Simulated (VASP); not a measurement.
# CdTe in VASP: single point with LDA

Aim: the single point of CdTe with LDA.

Everything below comes from runs of VASP 6.6.1. Logs are shortened: lines on timing, memory, paths and dates and some standing lists are left out, and cuts for length are marked.

### 1 The cell of the first run

The cell holds a slab with vacuum, 4 atoms: a = 4.533 Å, b = 4.533 Å, c = 18.626 Å, α = 90.00°, β = 90.00°, γ = 120.00°.

### 2 Single point, LDA

Contents of INCAR:

```
PREC     = Accurate       # precision mode
ENCUT    = 400            # plane-wave cutoff, eV
EDIFF    = 1E-6           # SCF threshold, eV
ISMEAR   = -5             # smearing method
SIGMA    = 0.05           # smearing width, eV
LREAL    = F              # projectors in reciprocal space
LASPH    = T              # aspherical terms in the spheres
NELM     = 120            # most SCF steps
ALGO     = Normal         # electronic algorithm
ISIF     = 2              # what is computed and relaxed
LWAVE    = F              # write WAVECAR
LCHARG   = F              # write CHGCAR
LDIPOL   = T            
IDIPOL   = 3            
DIPOL    = 0.5 0.5 0.499
NBANDS   = 26             # bands
GGA_COMPAT= F            
NELMDL   = -8
```

Contents of KPOINTS:

```
regular mesh
0
Gamma
  6 6 1
```

Contents of POSCAR:

```
CdTe
1.0
    4.5325544674      0.0000000000      0.0000000000
   -2.2662772337      3.9253073128      0.0000000000
    0.0000000000      0.0000000000     18.6260190319
Te Cd
2 2
Direct
    0.0000000000      0.0000000000      0.3758183640
    0.3333333333      0.6666666667      0.5839440752
    0.3333333333      0.6666666667      0.4254910184
    0.6666666667      0.3333333333      0.6102876103
```

Potentials or basis: VASP PAW LDA potentials, release 64 (Te, Cd).

Command:

```
> cat potpaw_LDA.64/Te/POTCAR potpaw_LDA.64/Cd/POTCAR > POTCAR
> mpirun -np 1 vasp_std > vasp.out
```

OUTCAR:

```text
PREC = Accurate
   ENCUT = 400
   EDIFF = 1E-6
   ISMEAR = -5
   LREAL = F
   LASPH = T
   NELM = 120
   ISIF = 2
   NELMDL = -8

 ion  position               nearest neighbor table
   1  0.000  0.000  0.376-   3 2.78   3 2.78   3 2.78
   2  0.333  0.667  0.584-   4 2.66   4 2.66   4 2.66   3 2.95
   3  0.333  0.667  0.425-   1 2.78   1 2.78   1 2.78   2 2.95
   4  0.667  0.333  0.610-   2 2.66   2 2.66   2 2.66

  LATTYP: Found a hexagonal cell.
 ALAT       =     4.5325544674
 C/A-ratio  =     4.1093866970

  Lattice vectors:

 A1 = (   4.5325544674,   0.0000000000,   0.0000000000)
 A2 = (  -2.2662772337,   3.9253073128,   0.0000000000)
 A3 = (   0.0000000000,   0.0000000000,  18.6260190319)

Analysis of symmetry for initial positions (statically):
=====================================================================
 Subroutine PRICEL returns:
 Original cell was already a primitive cell.

 Routine SETGRP: Setting up the symmetry group for a
 hexagonal supercell.

 Subroutine GETGRP returns: Found  6 space group operations
 (whereof  6 operations were pure point group operations)
 out of a pool of 24 trial point group operations.

The static configuration has the point symmetry C_3v.

Analysis of symmetry for dynamics (positions and initial velocities):
=====================================================================
 Subroutine PRICEL returns:
 Original cell was already a primitive cell.

 Routine SETGRP: Setting up the symmetry group for a
 hexagonal supercell.

 Subroutine GETGRP returns: Found  6 space group operations
 (whereof  6 operations were pure point group operations)
 out of a pool of 24 trial point group operations.

The dynamic configuration has the point symmetry C_3v.

 Subroutine INISYM returns: Found  6 space group operations
 (whereof  6 operations are pure point group operations),
 and found     1 'primitive' translations

----------------------------------------------------------------------------------------

                                     Primitive cell

  volume of cell :     331.3880

  direct lattice vectors                    reciprocal lattice vectors
     4.532554467  0.000000000  0.000000000     0.220626141  0.127378562  0.000000000
    -2.266277234  3.925307313  0.000000000     0.000000000  0.254757124  0.000000000
     0.000000000  0.000000000 18.626019032     0.000000000  0.000000000  0.053688338

[... 77 lines left out ...]
   ISIF   =      2    stress and relaxation
   ISYM   =      2    0-nonsym 1-usesym 2-fastsym
   POTIM  = 0.5000    time-step for ionic-motion
   TEBEG  =    0.0;   TEEND  =   0.0 temperature during run
   PSTRESS=    0.0 pullay stress
   NELECT =      36.0000    total number of electrons
   NUPDOWN=      -1.0000    fix difference up-down
   EMIN   =  10.00;   EMAX   =-10.00  energy-range for DOS
   EFERMI =   0.00;   METHOD = LEGACY
   ISMEAR =    -5;   SIGMA  =   0.05  broadening in eV -4-tet -1-fermi 0-gaus
   EFERMI_NEDOS =   21; number of points for ismear=-14 and -15
   IALGO  =     38    algorithm
   IMIX   =      4    mixing-type and parameters
     AMIX     =   0.40;   BMIX     =  1.00
     AMIX_MAG =   1.60;   BMIX_MAG =  1.00
  volume/ion in A,a.u.               =      82.85       559.08
  Fermi-wavevector in a.u.,A,eV,Ry     =   0.781142  1.476145  8.302045  0.610183
  Thomas-Fermi vector in A             =   1.884599
   LORBIT       =      0    0 simple, 1 ext, 2 COOP (PROOUT), +10 PAW based schemes
   GGA     = CA    functional components
   LHFCALC =     F    Hartree Fock is set to
   AEXX    =    0.0000 exact exchange contribution
   IVDW    =     0    specifies the selected vdW correction
   LEPSILON=     F    determine dielectric tensor
   LRPA    =     F    only Hartree local field effects (RPA)
 non-spin polarized calculation
 Fermi weights with tetrahedron method with Bloechl corrections
  energy-cutoff  :      400.00
  volume of cell :      331.39
 maximum number of plane-waves:      6067
 NGX is ok and might be reduce to    30

 dipolmoment           0.000000      0.000000      0.000000 electrons x Angstroem

 number of electron      36.0000014 magnetization

 dipolmoment           0.000000      0.000000     -0.242578 electrons x Angstroem

 Free energy of the ion-electron system (eV)
  ---------------------------------------------------
  ext. energy  EPLUGINS =         0.00000000
  ---------------------------------------------------
  free energy    TOTEN  =       -10.88482736 eV

  energy without entropy =      -10.88482736  energy(sigma->0) =      -10.88482736

 E-fermi :  -1.5582     XC(G=0):  -4.2410

 val. band max:       -1.5582420402   @ k =   0.0000   0.0000   0.0000
 cond. band min:      -1.5582420156   @ k =   0.0000   0.0000   0.0000
 fundamental gap:      0.0000000247
 Fermi energy:        -1.5582450420

 k-point     1 :       0.0000    0.0000    0.0000
  band No.  band energies     occupation
      1     -14.4106      2.00000
      2     -12.1903      2.00000
      3     -11.6494      2.00000
      4     -11.6494      2.00000
      5     -11.2444      2.00000
      6     -11.2444      2.00000
[... 192 lines left out ...]
     25       3.9802      0.00000
     26       4.3910      0.00000

------------------------ aborting loop because EDIFF is reached ----------------------------------------

 vacuum level on the upper side and lower side of the slab       (xc-potential included)        -1.350         1.031

  FORCE on cell =-STRESS in cart. coord.  units (eV):
  Direction    XX          YY          ZZ          XY          YZ          ZX
  --------------------------------------------------------------------------------------
  -------------------------------------------------------------------------------------
  Total        0.6050900      0.6050900     -0.5174606      0.0000000      0.0000000      0.0000000
  in kB        2.9254578      2.9254578     -2.5017917      0.0000000      0.0000000      0.0000000
  external PRESSURE =       1.1163746 kB  Pullay stress =       0.0000000 kB

 VOLUME and BASIS-vectors are now :
 -----------------------------------------------------------------------------
  energy-cutoff  :      400.00
  volume of cell :      331.39
      direct lattice vectors                 reciprocal lattice vectors
     4.532554467  0.000000000  0.000000000     0.220626141  0.127378562  0.000000000
    -2.266277234  3.925307313  0.000000000     0.000000000  0.254757124  0.000000000
     0.000000000  0.000000000 18.626019032     0.000000000  0.000000000  0.053688338

 POSITION                                       TOTAL-FORCE (eV/Angst)
 -----------------------------------------------------------------------------------
      0.00000      0.00000      7.00000        -0.000000      0.000000      0.391316
     -0.00000      2.61687     10.87655         0.000000     -0.000000      0.019964
     -0.00000      2.61687      7.92520         0.000000     -0.000000     -0.420315
      2.26628      1.30844     11.36723         0.000000     -0.000000      0.009035
 -----------------------------------------------------------------------------------
    total drift:                               -0.000001      0.000001      0.000572

  FREE ENERGIE OF THE ION-ELECTRON SYSTEM (eV)
  ---------------------------------------------------
  free  energy   TOTEN  =       -10.8848273588 eV

  energy  without entropy=      -10.8848273588  energy(sigma->0) =      -10.88482736

 vacuum level on the upper side and lower side of the slab         1.673         4.129
```

stdout:

```text
POSCAR found type information on POSCAR TeCd
 POSCAR found :  2 types and       4 ions
 scaLAPACK will be used
 LDA part: xc-table for (Slater(with rela. corr.)+CA(PZ))
 , standard interpolation
 POSCAR, INCAR and KPOINTS ok, starting setup
 FFT: planning ... GRIDC
 FFT: planning ... GRID_SOFT
 FFT: planning ... GRID
 WAVECAR not read
 entering main loop
```

It took 74 s on 1 thread of Intel Xeon 8481C, shared host; peak memory 0.27 GiB.

What came out:

| Quantity | Value |
| --- | --- |
| Free energy | -10.8848 eV |
| Largest force | 0.420 eV/Å |
| Band gap on the k mesh | zero (filled and empty bands touch) |

Forces in eV/Å, atoms in the order of the input:
```
Te   0.000  0.000  0.391
Te   0.000  0.000  0.020
Cd   0.000  0.000 -0.420
Cd   0.000  0.000  0.009
```

Caveat: spin-orbit coupling is left out, which moves the levels of the heavy elements; tetrahedron occupations give inexact forces and stress in metals.
